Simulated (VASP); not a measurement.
# NbH (P4/nmm) in VASP: single point with PBE

Aim: the single point of NbH with PBE.

Program: VASP 6.6.1. These are calculated values, not measurements. Logs are shortened: lines on timing, memory, paths and dates and some standing lists are left out, and cuts for length are marked.

## 1. The cell of the first run

It takes space group P4/nmm (No. 129, tetragonal). The conventional cell has a = 3.447 Å, b = 3.447 Å, c = 3.509 Å, α = 90.00°, β = 90.00°, γ = 90.00°. Nb (site symmetry 4mm) has 4 H at 1.95 Å within 2.6 Å. H (site symmetry -4m2) has 4 Nb at 1.95 Å and 4 H at 2.44 Å within 2.6 Å.

## 2. Single point, PBE

Contents of INCAR:

```
PREC     = Accurate       # precision mode
ENCUT    = 520            # plane-wave cutoff, eV
EDIFF    = 1E-6           # SCF threshold, eV
ISMEAR   = 0              # smearing method
SIGMA    = 0.1            # smearing width, eV
LREAL    = False          # projectors in reciprocal space
LASPH    = True           # aspherical terms in the spheres
NELM     = 100            # most SCF steps
ALGO     = Normal         # electronic algorithm
ISIF     = 2              # what is computed and relaxed
LWAVE    = False          # write WAVECAR
LCHARG   = False          # write CHGCAR
GGA      = PE             # functional
NBANDS   = 22             # bands
```

Contents of KPOINTS:

```
regular mesh
0
Gamma
  6 6 4
```

Contents of POSCAR:

```
NbH
1.0
    3.4470093401      0.0000000000      0.0000000000
    0.0000000000      3.4470093401      0.0000000000
    0.0000000000      0.0000000000      3.5090100315
Nb H
2 2
Direct
    0.0000000000      0.5000000000      0.2603896875
    0.5000000000      0.0000000000      0.7396103125
    0.0000000000      0.0000000000      0.0000000000
    0.5000000000      0.5000000000      0.0000000000
```

Potentials or basis: VASP PAW PBE potentials, release 64 (Nb_sv, H).

Command:

```console
> cat potpaw_PBE.64/Nb_sv/POTCAR potpaw_PBE.64/H/POTCAR > POTCAR
> mpirun -np 1 vasp_std > vasp.out
```

OUTCAR:

```text
PREC = Accurate
   ENCUT = 520
   EDIFF = 1E-6
   ISMEAR = 0
   LREAL = False
   LASPH = True
   NELM = 100
   ISIF = 2
   GGA = PE

 ion  position               nearest neighbor table
   1  0.000  0.500  0.260-   3 1.95   4 1.95   3 1.95   4 1.95   2 2.96   2 2.96   2 2.96   2 2.96
                             2 3.05   2 3.05   2 3.05   2 3.05
   2  0.500  0.000  0.740-   3 1.95   4 1.95   4 1.95   3 1.95   1 2.96   1 2.96   1 2.96   1 2.96
                             1 3.05   1 3.05   1 3.05   1 3.05
   3  0.000  0.000  0.000-   1 1.95   2 1.95   1 1.95   2 1.95
   4  0.500  0.500  0.000-   1 1.95   2 1.95   2 1.95   1 1.95

  LATTYP: Found a simple tetragonal cell.
 ALAT       =     3.4470093401
 C/A-ratio  =     1.0179868069

  Lattice vectors:

 A1 = (   3.4470093401,   0.0000000000,   0.0000000000)
 A2 = (   0.0000000000,   3.4470093401,   0.0000000000)
 A3 = (   0.0000000000,   0.0000000000,   3.5090100315)

Analysis of symmetry for initial positions (statically):
=====================================================================
 Subroutine PRICEL returns:
 Original cell was already a primitive cell.

 Routine SETGRP: Setting up the symmetry group for a
 simple tetragonal supercell.

 Subroutine GETGRP returns: Found 16 space group operations
 (whereof  8 operations were pure point group operations)
 out of a pool of 16 trial point group operations.

The static configuration has the point symmetry D_2d.
 The point group associated with its full space group is D_4h.

Analysis of symmetry for dynamics (positions and initial velocities):
=====================================================================
 Subroutine PRICEL returns:
 Original cell was already a primitive cell.

 Routine SETGRP: Setting up the symmetry group for a
 simple tetragonal supercell.

 Subroutine GETGRP returns: Found 16 space group operations
 (whereof  8 operations were pure point group operations)
 out of a pool of 16 trial point group operations.

The dynamic configuration has the point symmetry D_2d.
 The point group associated with its full space group is D_4h.

 Subroutine INISYM returns: Found 16 space group operations
 (whereof  8 operations are pure point group operations),
 and found     1 'primitive' translations

----------------------------------------------------------------------------------------

                                     Primitive cell

  volume of cell :      41.6936

  direct lattice vectors                    reciprocal lattice vectors
     3.447009340  0.000000000  0.000000000     0.290106554  0.000000000  0.000000000
     0.000000000  3.447009340  0.000000000     0.000000000  0.290106554  0.000000000
     0.000000000  0.000000000  3.509010031     0.000000000  0.000000000  0.284980662

  length of vectors
     3.447009340  3.447009340  3.509010031     0.290106554  0.290106554  0.284980662

  position of ions in fractional coordinates (direct lattice)
     0.000000000  0.500000000  0.260389688
     0.500000000  0.000000000  0.739610312
     0.000000000  0.000000000  0.000000000
     0.500000000  0.500000000  0.000000000

  ion indices of the primitive-cell ions
   primitive index   ion index
                 1           1
                 2           2
                 3           3
                 4           4

----------------------------------------------------------------------------------------

 KPOINTS: regular mesh

Automatic generation of k-mesh.
 Grid dimensions read from file:
 generate k-points for:    6    6    4

 Generating k-lattice:

  Cartesian coordinates                     Fractional coordinates (reciprocal lattice)
     0.048351092  0.000000000  0.000000000     0.166666667  0.000000000  0.000000000
     0.000000000  0.048351092  0.000000000     0.000000000  0.166666667  0.000000000
     0.000000000  0.000000000  0.071245165     0.000000000  0.000000000  0.250000000

  Length of vectors
     0.048351092  0.048351092  0.071245165

  Shift w.r.t. Gamma in fractional coordinates (k-lattice)
     0.000000000  0.000000000  0.000000000

 Subroutine IBZKPT returns following result:
 ===========================================

 Found     30 irreducible k-points:

 Following reciprocal coordinates:
            Coordinates               Weight
  0.000000  0.000000  0.000000      1.000000
  0.166667  0.000000  0.000000      4.000000
  0.333333  0.000000  0.000000      4.000000
  0.500000  0.000000  0.000000      2.000000
  0.166667  0.166667  0.000000      4.000000
  0.333333  0.166667  0.000000      8.000000
[... 16 lines left out ...]
  0.333333  0.000000  0.500000      4.000000
  0.500000  0.000000  0.500000      2.000000
 [... further k-points ...]
   k-points           NKPTS =     30   k-points in BZ     NKDIM =     30   number of bands    NBANDS=     22
   number of dos      NEDOS =    301   number of ions     NIONS =      4
   total plane-waves  NPLWV =  21952
   dimension x,y,z NGX =    28 NGY =   28 NGZ =   28
   dimension x,y,z NGXF=    56 NGYF=   56 NGZF=   56
   ions per type =               2   2
   NGX,Y,Z   is equivalent  to a cutoff of  13.50, 13.50, 13.27 a.u.
   NGXF,Y,Z  is equivalent  to a cutoff of  27.01, 27.01, 26.53 a.u.
 SYSTEM =  unknown system
   PREC   = accura    normal or accurate (medium, high low for compatibility)
   ISTART =      0    job   : 0-new  1-cont  2-samecut
   ICHARG =      2    charge: 1-file 2-atom 10-const
   ISPIN  =      1    spin polarized calculation?
   LNONCOLLINEAR =      F non collinear calculations
   LSORBIT =      F    spin-orbit coupling
   LASPH  =      T    aspherical Exc in radial PAW
   ENCUT  =  520.0 eV  38.22 Ry    6.18 a.u.   6.41  6.41  6.52*2*pi/ulx,y,z
   NELM   =    100;   NELMIN=  2; NELMDL= -5     # of ELM steps
   EDIFF  = 0.1E-05   stopping-criterion for ELM
   LREAL  =      F    real-space projection
[... 7 lines left out ...]
   TEBEG  =    0.0;   TEEND  =   0.0 temperature during run
   PSTRESS=    0.0 pullay stress
   NELECT =      28.0000    total number of electrons
   NUPDOWN=      -1.0000    fix difference up-down
   EMIN   =  10.00;   EMAX   =-10.00  energy-range for DOS
   EFERMI =   0.00;   METHOD = LEGACY
   ISMEAR =     0;   SIGMA  =   0.10  broadening in eV -4-tet -1-fermi 0-gaus
   EFERMI_NEDOS =   21; number of points for ismear=-14 and -15
   IALGO  =     38    algorithm
   IMIX   =      4    mixing-type and parameters
     AMIX     =   0.40;   BMIX     =  1.00
     AMIX_MAG =   1.60;   BMIX_MAG =  1.00
  volume/ion in A,a.u.               =      10.42        70.34
  Fermi-wavevector in a.u.,A,eV,Ry     =   1.433632  2.709172 27.964061  2.055301
  Thomas-Fermi vector in A             =   2.553129
   LORBIT       =      0    0 simple, 1 ext, 2 COOP (PROOUT), +10 PAW based schemes
   GGA     = PE    functional components
   LHFCALC =     F    Hartree Fock is set to
   AEXX    =    0.0000 exact exchange contribution
   IVDW    =     0    specifies the selected vdW correction
   LEPSILON=     F    determine dielectric tensor
   LRPA    =     F    only Hartree local field effects (RPA)
 non-spin polarized calculation
 Gauss-broadening in eV      SIGMA  =   0.10
  energy-cutoff  :      520.00
  volume of cell :       41.69
 maximum number of plane-waves:      1144
 NGX is ok and might be reduce to    28
   NGX = 13   NGY = 13   NGZ = 13

 number of electron      28.0000001 magnetization

 Free energy of the ion-electron system (eV)
  ---------------------------------------------------
  ext. energy  EPLUGINS =         0.00000000
  ---------------------------------------------------
  free energy    TOTEN  =       -28.04062024 eV

  energy without entropy =      -28.03695409  energy(sigma->0) =      -28.03878716

 E-fermi :  10.6027     XC(G=0): -12.2678

 val. band max:       10.4062437781   @ k =   0.3333   0.0000   0.2500
 cond. band min:      10.6042183369   @ k =   0.3333   0.0000   0.0000
 fundamental gap:      0.1979745588
 Fermi energy:        10.6027059372

 k-point     1 :       0.0000    0.0000    0.0000
  band No.  band energies     occupation
      1     -44.5424      2.00000
      2     -44.2953      2.00000
      3     -20.7813      2.00000
      4     -20.7343      2.00000
      5     -20.7343      2.00000
      6     -20.1200      2.00000
[... 14 lines left out ...]
     21      16.2621      0.00000
     22      17.2447      0.00000

 k-point     2 :       0.1667    0.0000    0.0000
  band No.  band energies     occupation
      1     -44.5231      2.00000
      2     -44.3089      2.00000
      3     -20.7449      2.00000
      4     -20.7333      2.00000
      5     -20.6912      2.00000
      6     -20.2159      2.00000
[... 14 lines left out ...]
     21      16.8401      0.00000
     22      17.3119      0.00000

 k-point     3 :       0.3333    0.0000    0.0000
  band No.  band energies     occupation
      1     -44.4722      2.00000
      2     -44.3484      2.00000
      3     -20.7364      2.00000
      4     -20.6044      2.00000
      5     -20.5749      2.00000
      6     -20.4336      2.00000
[... 14 lines left out ...]
     21      18.8283      0.00000
     22      19.3822      0.00000

 k-point     4 :       0.5000    0.0000    0.0000
  band No.  band energies     occupation
      1     -44.4075      2.00000
      2     -44.4075      2.00000
      3     -20.6374      2.00000
      4     -20.6374      2.00000
      5     -20.4316      2.00000
      6     -20.4316      2.00000
[... 14 lines left out ...]
     21      19.5348      0.00000
     22      19.5348      0.00000

 k-point     5 :       0.1667    0.1667    0.0000
  band No.  band energies     occupation
      1     -44.5059      2.00000
      2     -44.3203      2.00000
      3     -20.8218      2.00000
      4     -20.6906      2.00000
      5     -20.5910      2.00000
      6     -20.3714      2.00000
[... 417 lines left out ...]
 k-point    22 :       0.1667    0.0000    0.5000
  band No.  band energies     occupation
      1     -44.4199      2.00000
      2     -44.3964      2.00000
      3     -20.7965      2.00000
      4     -20.7351      2.00000
      5     -20.4491      2.00000
      6     -20.3862      2.00000
[... 14 lines left out ...]
     21      19.0437      0.00000
     22      20.1150      0.00000

 k-point    23 :       0.3333    0.0000    0.5000
  band No.  band energies     occupation
      1     -44.4086      2.00000
      2     -44.3949      2.00000
      3     -20.9850      2.00000
      4     -20.9421      2.00000
      5     -20.4273      2.00000
      6     -20.3909      2.00000
[... 14 lines left out ...]
     21      17.7776      0.00000
     22      18.5116      0.00000

 k-point    24 :       0.5000    0.0000    0.5000
  band No.  band energies     occupation
      1     -44.3986      2.00000
      2     -44.3986      2.00000
      3     -21.0432      2.00000
      4     -21.0432      2.00000
      5     -20.4048      2.00000
      6     -20.4048      2.00000
[... 14 lines left out ...]
     21      17.3840      0.00000
     22      17.3840      0.00000

 [... further k-points ...]
[... 5 lines left out ...]
  --------------------------------------------------------------------------------------
  -------------------------------------------------------------------------------------
  Total       -0.1192028     -0.1192028     -0.1193388      0.0000000      0.0000000     -0.0000000
  in kB       -4.5806540     -4.5806540     -4.5858820      0.0000000      0.0000000     -0.0000000
  external PRESSURE =      -4.5823967 kB  Pullay stress =       0.0000000 kB

 VOLUME and BASIS-vectors are now :
 -----------------------------------------------------------------------------
  energy-cutoff  :      520.00
  volume of cell :       41.69
      direct lattice vectors                 reciprocal lattice vectors
     3.447009340  0.000000000  0.000000000     0.290106554  0.000000000  0.000000000
     0.000000000  3.447009340  0.000000000     0.000000000  0.290106554  0.000000000
     0.000000000  0.000000000  3.509010031     0.000000000  0.000000000  0.284980662

 POSITION                                       TOTAL-FORCE (eV/Angst)
 -----------------------------------------------------------------------------------
      0.00000      1.72350      0.91371         0.000000     -0.000000      0.002481
      1.72350      0.00000      2.59530         0.000000      0.000000     -0.002481
      0.00000      0.00000      0.00000         0.000000     -0.000000      0.000000
      1.72350      1.72350      0.00000         0.000000      0.000000      0.000000
 -----------------------------------------------------------------------------------
    total drift:                                0.000000      0.000000     -0.000000

  FREE ENERGIE OF THE ION-ELECTRON SYSTEM (eV)
  ---------------------------------------------------
  free  energy   TOTEN  =       -28.0406202388 eV

  energy  without entropy=      -28.0369540862  energy(sigma->0) =      -28.03878716
```

It took 16 s on 1 thread of AMD EPYC 9R45 (Zen 5), shared host; peak memory 0.13 GiB.

What came out:

| Property | Result |
| --- | --- |
| Free energy | -28.0406 eV |
| Pressure | -0.5 GPa |
| Band gap on the k mesh | zero (band 14 reaches 10.86 eV, above the bottom of band 15 at 10.41 eV) |

Forces on the atoms (eV/Å):
```
Nb   0.000  0.000  0.002
Nb   0.000  0.000 -0.002
H    0.000  0.000  0.000
H    0.000  0.000  0.000
```

Caveat: the k points lie up to 0.45 Å⁻¹ apart.
